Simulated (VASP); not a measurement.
# HfO2 (P1) in VASP: single point with r2SCAN

Aim: the single point of HfO2 with r2SCAN.

All numbers are computed with VASP 6.6.1; they aren't measurements. Logs are shortened: lines on timing, memory, paths and dates and some standing lists are left out, and cuts for length are marked.

## (1) The cell of the first run

The typed cell holds 3 atoms: a = 3.376 Å, b = 4.329 Å, c = 3.721 Å, α = 54.77°, β = 52.84°, γ = 45.62°.

## (2) Single point, r2SCAN (atoms moved at random and the cell strained at random)

Input file POSCAR:

```
HfO2
1.0
    0.6472086511      2.0761908625      2.5827649848
    2.9685173733      0.0797357762      3.1502378597
    2.7820370285      2.4571833926      0.2662161210
Hf O
1 2
Direct
    0.0007517460      0.0021533539     -0.0130872145
    0.2360484983      0.2476181199      0.2607373948
    0.7631997557      0.7502285262      0.7523498196
```

Input file INCAR.step1:

```
PREC = Accurate ; ENCUT = 660
ISMEAR = 0 ; SIGMA = 0.05
LREAL = F ; LASPH = T
NELM = 120 ; NBANDS = 18
GGA = PE ; ALGO = Normal
EDIFF = 1E-5 ; LWAVE = T
LCHARG = F ; GGA_COMPAT = F
```

Input file INCAR.step2:

```
PREC = Accurate ; ENCUT = 660
EDIFF = 1E-6 ; ISMEAR = 0
SIGMA = 0.05 ; LREAL = F
LASPH = T ; NELM = 120
ALGO = Normal ; ISIF = 2
LWAVE = F ; LCHARG = F
METAGGA = R2SCAN ; LMIXTAU = T
NBANDS = 18 ; ISTART = 1
GGA_COMPAT = F
```

Input file KPOINTS:

```
Automatic mesh
0
Gamma
  8 8 8
```

Potentials or basis: VASP PAW PBE potentials, release 64 (Hf_pv, O).

The run is started by

```bash
$ cat potpaw_PBE.64/Hf_pv/POTCAR potpaw_PBE.64/O/POTCAR > POTCAR
$ cp INCAR.step1 INCAR
$ mpirun -np 1 vasp_std > vasp.out
$ cp INCAR.step2 INCAR
$ mpirun -np 1 vasp_std > vasp.out
```

OUTCAR:

```text
PREC = Accurate
   ENCUT = 660
   EDIFF = 1E-6
   ISMEAR = 0
   LREAL = F
   LASPH = T
   NELM = 120
   ISIF = 2
   METAGGA = R2SCAN
   ISTART = 1

 ion  position               nearest neighbor table
   1  0.001  0.002  0.987-   3 1.74   2 1.75   2 2.08   3 2.20   3 2.40   3 2.42   2 2.42   2 2.49

   2  0.236  0.248  0.261-   1 1.75   1 2.08   1 2.42   1 2.49
   3  0.763  0.750  0.752-   1 1.74   1 2.20   1 2.40   1 2.42

  Warning from LATTYP: Got some problem with cell dimensions!
  Tried to take original basis but could not verify dimensions!
  LATTYP: Found a triclinic cell.
 ALAT       =     3.1731760347
 B/A-ratio  =     2.1582278330
 C/A-ratio  =     1.1727484564
 COS(alpha) =     0.0146085773
 COS(beta)  =     0.5300130878
 COS(gamma) =     0.7712304743

  Lattice vectors:

 A1 = (  -2.1348283774,  -0.3809925301,   2.3165488638)
 A2 = (  -3.8089284485,   3.6916534187,   4.3318409737)
 A3 = (  -2.7820370285,  -2.4571833926,  -0.2662161210)

Analysis of symmetry for initial positions (statically):
=====================================================================
 Subroutine PRICEL returns:
 Original cell was already a primitive cell.

 Routine SETGRP: Setting up the symmetry group for a
 triclinic supercell.

 Subroutine GETGRP returns: Found  1 space group operations
 (whereof  1 operations were pure point group operations)
 out of a pool of  2 trial point group operations.

The static configuration has the point symmetry C_1 .

Analysis of symmetry for dynamics (positions and initial velocities):
=====================================================================
 Subroutine PRICEL returns:
 Original cell was already a primitive cell.

 Routine SETGRP: Setting up the symmetry group for a
 triclinic supercell.

 Subroutine GETGRP returns: Found  1 space group operations
 (whereof  1 operations were pure point group operations)
 out of a pool of  2 trial point group operations.

The dynamic configuration has the point symmetry C_1 .

 Subroutine INISYM returns: Found  1 space group operations
 (whereof  1 operations are pure point group operations),
 and found     1 'primitive' translations

[... 91 lines left out ...]
   LNONCOLLINEAR =      F non collinear calculations
   LSORBIT =      F    spin-orbit coupling
   LASPH  =      T    aspherical Exc in radial PAW
   ENCUT  =  660.0 eV  48.51 Ry    6.96 a.u.   7.07  9.07  7.80*2*pi/ulx,y,z
   NELM   =    120;   NELMIN=  2; NELMDL=  0     # of ELM steps
   EDIFF  = 0.1E-05   stopping-criterion for ELM
   LREAL  =      F    real-space projection
   EDIFFG = 0.1E-04   stopping-criterion for IOM
   NSW    =      0    number of steps for IOM
   IBRION =     -1    ionic relax: 0-MD 1-quasi-New 2-CG
   NFREE  =      0    steps in history (QN), initial steepest desc. (CG)
   ISIF   =      2    stress and relaxation
   ISYM   =      2    0-nonsym 1-usesym 2-fastsym
   POTIM  = 0.5000    time-step for ionic-motion
   TEBEG  =    0.0;   TEEND  =   0.0 temperature during run
   PSTRESS=    0.0 pullay stress
   NELECT =      22.0000    total number of electrons
   NUPDOWN=      -1.0000    fix difference up-down
   EMIN   =  10.00;   EMAX   =-10.00  energy-range for DOS
   EFERMI =   0.00;   METHOD = LEGACY
   ISMEAR =     0;   SIGMA  =   0.05  broadening in eV -4-tet -1-fermi 0-gaus
   EFERMI_NEDOS =   21; number of points for ismear=-14 and -15
   IALGO  =     38    algorithm
   IMIX   =      4    mixing-type and parameters
     AMIX     =   0.40;   BMIX     =  1.00
     AMIX_MAG =   1.60;   BMIX_MAG =  1.00
  volume/ion in A,a.u.               =       9.94        67.09
  Fermi-wavevector in a.u.,A,eV,Ry     =   1.479179  2.795244 29.769160  2.187972
  Thomas-Fermi vector in A             =   2.593369
   LORBIT       =      0    0 simple, 1 ext, 2 COOP (PROOUT), +10 PAW based schemes
   METAGGA = R2SCAN    functional components
   LHFCALC =     F    Hartree Fock is set to
   AEXX    =    0.0000 exact exchange contribution
   IVDW    =     0    specifies the selected vdW correction
   LEPSILON=     F    determine dielectric tensor
   LRPA    =     F    only Hartree local field effects (RPA)
 non-spin polarized calculation
 Gauss-broadening in eV      SIGMA  =   0.05
  energy-cutoff  :      660.00
  volume of cell :       29.83
 maximum number of plane-waves:      1168
   NGX = 15   NGY = 19   NGZ = 15

 number of electron      22.0000001 magnetization

 Free energy of the ion-electron system (eV)
  ---------------------------------------------------
  ext. energy  EPLUGINS =         0.00000000
  ---------------------------------------------------
  free energy    TOTEN  =       -64.25971513 eV

  energy without entropy =      -64.25971513  energy(sigma->0) =      -64.25971513

 E-fermi :   5.9658     XC(G=0): -13.0173

 val. band max:        5.7378154355   @ k =   0.5000  -0.0000   0.5000
 cond. band min:       8.8429555304   @ k =   0.0000   0.5000   0.5000
 fundamental gap:      3.1051400949
 Fermi energy:         5.9657751458

 k-point     1 :       0.0000    0.0000    0.0000
  band No.  band energies     occupation
      1     -26.2518      2.00000
      2     -25.3611      2.00000
      3     -25.2607      2.00000
      4     -15.9568      2.00000
      5     -11.3184      2.00000
      6      -2.2712      2.00000
[... 481 lines left out ...]
      5     -12.0568      2.00000
      6      -1.1528      2.00000
[... 10 lines left out ...]
     17      18.1041      0.00000
     18      18.5886      0.00000

 [... further k-points ...]

------------------------ aborting loop because EDIFF is reached ----------------------------------------

  FORCE on cell =-STRESS in cart. coord.  units (eV):
  Direction    XX          YY          ZZ          XY          YZ          ZX
  --------------------------------------------------------------------------------------
  -------------------------------------------------------------------------------------
  Total       11.9094995     22.8768016     10.1788236    -11.3037105     11.9653591    -15.5909647
  in kB      639.7634448   1228.9132263    546.7936975   -607.2212160    642.7641568   -837.5271615
  external PRESSURE =     805.1567895 kB  Pullay stress =       0.0000000 kB

 VOLUME and BASIS-vectors are now :
 -----------------------------------------------------------------------------
  energy-cutoff  :      660.00
  volume of cell :       29.83
      direct lattice vectors                 reciprocal lattice vectors
     0.647208651  2.076190862  2.582764985    -0.258823478  0.267350670  0.237126405
     2.968517373  0.079735776  3.150237860     0.194251651 -0.235137714  0.140341621
     2.782037029  2.457183393  0.266216121     0.212388760  0.188702996 -0.204913449

 POSITION                                       TOTAL-FORCE (eV/Angst)
 -----------------------------------------------------------------------------------
      2.75251      2.42676      0.27146        -0.439526     -0.724482     -0.490910
      1.61321      1.15051      1.45913         6.248302     -5.702810     -6.220485
      4.81408      3.49303      4.53485        -5.808776      6.427292      6.711394
 -----------------------------------------------------------------------------------
    total drift:                               -0.001304     -0.000880     -0.000960

  FREE ENERGIE OF THE ION-ELECTRON SYSTEM (eV)
  ---------------------------------------------------
  free  energy   TOTEN  =       -64.2597151282 eV

  energy  without entropy=      -64.2597151282  energy(sigma->0) =      -64.25971513
```

OUTCAR.step1:

```text
PREC = Accurate
   ENCUT = 660
   ISMEAR = 0
   LREAL = F
[... 737 lines left out ...]
      2.75251      2.42676      0.27146        -0.431308     -0.728623     -0.512580
      1.61321      1.15051      1.45913         6.277638     -5.847759     -6.318536
      4.81408      3.49303      4.53485        -5.846330      6.576382      6.831116
 -----------------------------------------------------------------------------------
    total drift:                               -0.000190      0.000395      0.000324

  FREE ENERGIE OF THE ION-ELECTRON SYSTEM (eV)
  ---------------------------------------------------
  free  energy   TOTEN  =       -25.8867394473 eV

  energy  without entropy=      -25.8867394473  energy(sigma->0) =      -25.88673945
```

OSZICAR.step1:

```text
N       E                     dE             d eps       ncg     rms          rms(c)
DAV:   1     0.114676471045E+03    0.11468E+03   -0.14744E+04  9368   0.148E+03
DAV:   2    -0.272790670994E+02   -0.14196E+03   -0.13770E+03 12142   0.328E+02
DAV:   3    -0.318145376376E+02   -0.45355E+01   -0.45182E+01 10768   0.515E+01
DAV:   4    -0.318394183881E+02   -0.24881E-01   -0.24875E-01 11392   0.414E+00
DAV:   5    -0.318395646037E+02   -0.14622E-03   -0.14621E-03 10610   0.300E-01    0.100E+02
DAV:   6    -0.259930243921E+02    0.58465E+01   -0.21687E+01  9706   0.351E+01    0.724E+01
DAV:   7    -0.258947294489E+02    0.98295E-01   -0.84512E-01 10568   0.758E+00    0.296E+01
DAV:   8    -0.258915089783E+02    0.32205E-02   -0.75456E-02 11434   0.241E+00    0.403E+00
DAV:   9    -0.258867463590E+02    0.47626E-02   -0.15266E-02 10342   0.109E+00    0.241E+00
DAV:  10    -0.258867225349E+02    0.23824E-04   -0.19394E-03 10968   0.355E-01    0.411E-01
DAV:  11    -0.258867331574E+02   -0.10622E-04   -0.11815E-04 10770   0.968E-02    0.998E-02
DAV:  12    -0.258867394473E+02   -0.62900E-05   -0.13892E-05  8106   0.310E-02
   1 F= -.25886739E+02 E0= -.25886739E+02  d E =-.160140E-22
```

Run time: 13 min. Hardware: 1 thread of Oxide Virtual Turin-like, shared host; peak memory 0.3 GiB.

What came out:

```yaml
Free_energy: -64.2597 eV
Pressure: 80.5 GPa
Largest_force: 10.959 eV/Å
Band_gap_on_the_k_mesh: 3.11 eV (least direct gap 3.45 eV)
```

Forces in eV/Å, atoms in the order of the input:
```
Hf  -0.440 -0.724 -0.491
O    6.248 -5.703 -6.220
O   -5.809  6.427  6.711
```

Levels at points of the mesh, in eV from the valence-band top:
```
           k point  band 9  band 10  band 11  band 12  band 13  band 14
(0.00, 0.00, 0.00)   -2.85    -1.79    -0.21     3.24     4.80     4.90
(0.50, 0.00, 0.00)   -3.89    -3.29    -2.62     5.62     5.84     7.50
(0.00, 0.50, 0.00)   -4.37    -3.63    -1.49     3.19     5.43     7.66
(0.50, 0.50, 0.00)   -3.62    -1.48    -1.34     3.32     4.23     5.84
(0.00, 0.00, 0.50)   -4.12    -3.67    -1.75     4.25     5.06     6.34
(0.50, 0.00, 0.50)   -2.90    -2.36     0.00     3.94     5.81     6.94
(0.00, 0.50, 0.50)   -3.25    -1.68    -1.16     3.11     5.36     7.08
(0.50, 0.50, 0.50)   -4.24    -3.66    -1.70     3.89     5.40     5.70
```

Caveat: the cell differs from its parent crystal (atoms moved at random and the cell strained at random); the stress differs along the axes, from 55 to 123 GPa; the PAW data sets were made with another functional, which shifts forces and pressure a little; spin-orbit coupling is left out, which moves the levels of the heavy elements. A k mesh can miss the band edges.
